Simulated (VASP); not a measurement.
# BP (F-43m) in VASP: single point with PBE-based global hybrid with 15 % exact exchange

Aim: the single point of BP with PBE-based global hybrid with 15 % exact exchange.

All numbers are computed with VASP 6.6.1; they aren't measurements. Logs are shortened: lines on timing, memory, paths and dates and some standing lists are left out, and cuts for length are marked.

**1. The cell of the first run**

Symmetry: F-43m, No. 216, cubic system. The conventional cell has a = 4.538 Å, b = 4.538 Å, c = 4.538 Å, α = 90.00°, β = 90.00°, γ = 90.00°. Within 2.6 Å of B (site symmetry -43m) lie 4 P at 1.97 Å. P (site symmetry -43m) has 4 B at 1.97 Å within 2.6 Å.

**2. Single point, PBE-based global hybrid with 15 % exact exchange**

File POSCAR:

```
BP
1.0
    0.0000000000      2.2690000000      2.2690000000
    2.2690000000      0.0000000000      2.2690000000
    2.2690000000      2.2690000000      0.0000000000
B P
1 1
Direct
    0.0000000000      0.0000000000      0.0000000000
    0.2500000000      0.2500000000      0.2500000000
```

File INCAR.step1:

```
SYSTEM = BP
PREC     = Accurate       ! precision mode
ENCUT    = 420            ! plane-wave cutoff, eV
EDIFF    = 1E-5           ! SCF threshold, eV
ISMEAR   = 0              ! smearing method
SIGMA    = 0.01           ! smearing width, eV
LREAL    = .False.        ! projectors in reciprocal space
LASPH    = .True.         ! aspherical terms in the spheres
NELM     = 120            ! most SCF steps
ALGO     = Normal         ! electronic algorithm
ISIF     = 2              ! what is computed and relaxed
LWAVE    = .True.         ! write WAVECAR
LCHARG   = .False.        ! write CHGCAR
NBANDS   = 11             ! bands
GGA      = PE             ! functional
GGA_COMPAT= .False.
```

File INCAR.step2:

```
SYSTEM = BP
PREC     = Accurate       ! precision mode
ENCUT    = 420            ! plane-wave cutoff, eV
EDIFF    = 1E-6           ! SCF threshold, eV
ISMEAR   = 0              ! smearing method
SIGMA    = 0.01           ! smearing width, eV
LREAL    = .False.        ! projectors in reciprocal space
LASPH    = .True.         ! aspherical terms in the spheres
NELM     = 120            ! most SCF steps
ALGO     = Normal         ! electronic algorithm
ISIF     = 2              ! what is computed and relaxed
LWAVE    = .False.        ! write WAVECAR
LCHARG   = .False.        ! write CHGCAR
GGA      = PE             ! functional
LHFCALC  = .True.         ! exact exchange
AEXX     = 0.15           ! exact-exchange fraction
PRECFOCK = Normal       
NBANDS   = 11             ! bands
ISTART   = 1            
GGA_COMPAT= .False.
```

File KPOINTS:

```
Automatic mesh
0
Gamma
  4 4 4
  0 0 0
```

Potentials or basis: VASP PAW PBE potentials, release 64 (B, P).

On the command line:

```bash
$ cat potpaw_PBE.64/B/POTCAR potpaw_PBE.64/P/POTCAR > POTCAR
$ cp INCAR.step1 INCAR
$ mpirun -np 1 vasp_std > vasp.out
$ cp INCAR.step2 INCAR
$ mpirun -np 1 vasp_std > vasp.out
```

OUTCAR:

```text
SYSTEM = BP
   PREC = Accurate
   ENCUT = 420
   EDIFF = 1E-6
   ISMEAR = 0
   LREAL = .False.
   LASPH = .True.
   NELM = 120
   ISIF = 2
   GGA = PE
   LHFCALC = .True.
   AEXX = 0.15
   PRECFOCK = Normal
   ISTART = 1

 ion  position               nearest neighbor table
   1  0.000  0.000  0.000-   2 1.97   2 1.97   2 1.97   2 1.97
   2  0.250  0.250  0.250-   1 1.97   1 1.97   1 1.97   1 1.97

  LATTYP: Found a face centered cubic cell.
 ALAT       =     4.5380000000

  Lattice vectors:

 A1 = (   0.0000000000,   2.2690000000,   2.2690000000)
 A2 = (   2.2690000000,   0.0000000000,   2.2690000000)
 A3 = (   2.2690000000,   2.2690000000,   0.0000000000)

Analysis of symmetry for initial positions (statically):
=====================================================================
 Subroutine PRICEL returns:
 Original cell was already a primitive cell.

 Routine SETGRP: Setting up the symmetry group for a
 face centered cubic supercell.

 Subroutine GETGRP returns: Found 24 space group operations
 (whereof 24 operations were pure point group operations)
 out of a pool of 48 trial point group operations.

The static configuration has the point symmetry T_d .

Analysis of symmetry for dynamics (positions and initial velocities):
=====================================================================
 Subroutine PRICEL returns:
 Original cell was already a primitive cell.

 Routine SETGRP: Setting up the symmetry group for a
 face centered cubic supercell.

 Subroutine GETGRP returns: Found 24 space group operations
 (whereof 24 operations were pure point group operations)
 out of a pool of 48 trial point group operations.

The dynamic configuration has the point symmetry T_d .

 Subroutine INISYM returns: Found 24 space group operations
 (whereof 24 operations are pure point group operations),
 and found     1 'primitive' translations

----------------------------------------------------------------------------------------

                                     Primitive cell

  volume of cell :      23.3633

  direct lattice vectors                    reciprocal lattice vectors
     0.000000000  2.269000000  2.269000000    -0.220361393  0.220361393  0.220361393
     2.269000000  0.000000000  2.269000000     0.220361393 -0.220361393  0.220361393
     2.269000000  2.269000000  0.000000000     0.220361393  0.220361393 -0.220361393

  length of vectors
     3.208850573  3.208850573  3.208850573     0.381677128  0.381677128  0.381677128
[... 80 lines left out ...]
   EFERMI_NEDOS =   21; number of points for ismear=-14 and -15
   IALGO  =     38    algorithm
   IMIX   =      1    mixing-type and parameters
     AMIX     =   0.40;   BMIX     =  1.00
     AMIX_MAG =   1.60;   BMIX_MAG =  1.00
  volume/ion in A,a.u.               =      11.68        78.83
  Fermi-wavevector in a.u.,A,eV,Ry     =   1.145320  2.164342 17.847562  1.311759
  Thomas-Fermi vector in A             =   2.282009
   LORBIT       =      0    0 simple, 1 ext, 2 COOP (PROOUT), +10 PAW based schemes
   GGA     = PE    functional components
   LHFCALC =     T    Hartree Fock is set to
   PRECFOCK=normal    Normal, Fast or Accurate (Low or Medium for compatibility)
   ENCUT4O =  -1.0   cutoff for four orbital integrals eV
   NKREDX  =     1    reduce k-point grid by
   NKREDY  =     1    reduce k-point grid by
   NKREDZ  =     1    reduce k-point grid by
   AEXX    =    0.1500 exact exchange contribution
   HFSCREEN=    0.0000 screening length (either q_TF or 0.3 A-1)
   HFSCREENC=   0.0000 screening length for correlation (either q_TF or 0.3 A-1)
   ENCUTFOCK=  -1.0 apply spherical cutoff to Coloumb kernel
   IVDW    =     0    specifies the selected vdW correction
   LEPSILON=     F    determine dielectric tensor
   LRPA    =     F    only Hartree local field effects (RPA)
 non-spin polarized calculation
 Gauss-broadening in eV      SIGMA  =   0.01
  energy-cutoff  :      420.00
  volume of cell :       23.36
 maximum number of plane-waves:       465
 NGX is ok and might be reduce to    24

 number of electron       8.0000000 magnetization

 Free energy of the ion-electron system (eV)
  ---------------------------------------------------
  ext. energy  EPLUGINS =         0.00000000
  ---------------------------------------------------
  free energy    TOTEN  =       -14.49343902 eV

  energy without entropy =      -14.49343902  energy(sigma->0) =      -14.49343902

 E-fermi :   7.0298     XC(G=0):  -9.5117

 val. band max:        6.9609943125   @ k =   0.0000   0.0000   0.0000
 cond. band min:       9.2044346412   @ k =   0.5000   0.5000   0.0000
 fundamental gap:      2.2434403287
 Fermi energy:         7.0297991235

 k-point     1 :       0.0000    0.0000    0.0000
  band No.  band energies     occupation
      1      -9.4993      2.00000
      2       6.9610      2.00000
      3       6.9610      2.00000
      4       6.9610      2.00000
      5      11.3919      0.00000
      6      11.3919      0.00000
      7      11.3919      0.00000
      8      15.6239      0.00000
      9      19.6044      0.00000
     10      20.3530      0.00000
     11      20.3530      0.00000
[... 85 lines left out ...]
 k-point     8 :      -0.2500    0.5000    0.2500
  band No.  band energies     occupation
      1      -4.0273      2.00000
      2      -1.6750      2.00000
      3       0.9658      2.00000
      4       1.1826      2.00000
      5      13.3749      0.00000
      6      14.8015      0.00000
      7      15.4609      0.00000
      8      15.6589      0.00000
      9      21.2822      0.00000
     10      24.6960      0.00000
     11      24.8456      0.00000

------------------------ aborting loop because EDIFF is reached ----------------------------------------

  FORCE on cell =-STRESS in cart. coord.  units (eV):
  Direction    XX          YY          ZZ          XY          YZ          ZX
  --------------------------------------------------------------------------------------
  -------------------------------------------------------------------------------------
  Total        0.0032569      0.0032569      0.0032569      0.0000000      0.0000000     -0.0000000
  in kB        0.2233475      0.2233475      0.2233475      0.0000000      0.0000000     -0.0000000
  external PRESSURE =       0.2233475 kB  Pullay stress =       0.0000000 kB

 VOLUME and BASIS-vectors are now :
 -----------------------------------------------------------------------------
  energy-cutoff  :      420.00
  volume of cell :       23.36
      direct lattice vectors                 reciprocal lattice vectors
     0.000000000  2.269000000  2.269000000    -0.220361393  0.220361393  0.220361393
     2.269000000  0.000000000  2.269000000     0.220361393 -0.220361393  0.220361393
     2.269000000  2.269000000  0.000000000     0.220361393  0.220361393 -0.220361393

 POSITION                                       TOTAL-FORCE (eV/Angst)
 -----------------------------------------------------------------------------------
      0.00000      0.00000      0.00000         0.000000      0.000000      0.000000
      1.13450      1.13450      1.13450        -0.000000     -0.000000     -0.000000
 -----------------------------------------------------------------------------------
    total drift:                               -0.000000      0.000000      0.000000

  FREE ENERGIE OF THE ION-ELECTRON SYSTEM (eV)
  ---------------------------------------------------
  free  energy   TOTEN  =       -14.4934390199 eV

  energy  without entropy=      -14.4934390199  energy(sigma->0) =      -14.49343902
```

OSZICAR.step1:

```text
N       E                     dE             d eps       ncg     rms          rms(c)
DAV:   1     0.590483569356E+01    0.59048E+01   -0.31408E+03   176   0.529E+02
DAV:   2    -0.129665869224E+02   -0.18871E+02   -0.17609E+02   232   0.984E+01
DAV:   3    -0.135025166930E+02   -0.53593E+00   -0.53510E+00   221   0.139E+01
DAV:   4    -0.135042708410E+02   -0.17541E-02   -0.17538E-02   202   0.100E+00
DAV:   5    -0.135042804380E+02   -0.95969E-05   -0.95968E-05   225   0.703E-02    0.725E+00
DAV:   6    -0.128637386811E+02    0.64054E+00   -0.14540E+00   191   0.519E+00    0.387E+00
DAV:   7    -0.127662565203E+02    0.97482E-01   -0.23453E-01   225   0.242E+00    0.136E+00
DAV:   8    -0.127577761674E+02    0.84804E-02   -0.29565E-02   202   0.954E-01    0.212E-01
DAV:   9    -0.127581396071E+02   -0.36344E-03   -0.69895E-04   197   0.175E-01    0.155E-01
DAV:  10    -0.127583871017E+02   -0.24749E-03   -0.28732E-04   199   0.107E-01    0.297E-02
DAV:  11    -0.127584013439E+02   -0.14242E-04   -0.18894E-05   217   0.263E-02    0.406E-02
DAV:  12    -0.127584028145E+02   -0.14706E-05   -0.66568E-06   128   0.130E-02
   1 F= -.12758403E+02 E0= -.12758403E+02  d E =-.529571E-17
```

Wall time 47 s (1 thread of Intel Xeon 8481C, shared host); peak memory 0.13 GiB.

What came out:

```
Free energy            : -14.4934 eV
Pressure               : 0.0 GPa
Band gap on the k mesh : 2.24 eV (least direct gap 4.43 eV)
```

Caveat: the k points lie up to 0.60 Å⁻¹ apart; the PAW data sets were made with another functional, which shifts forces and pressure a little.
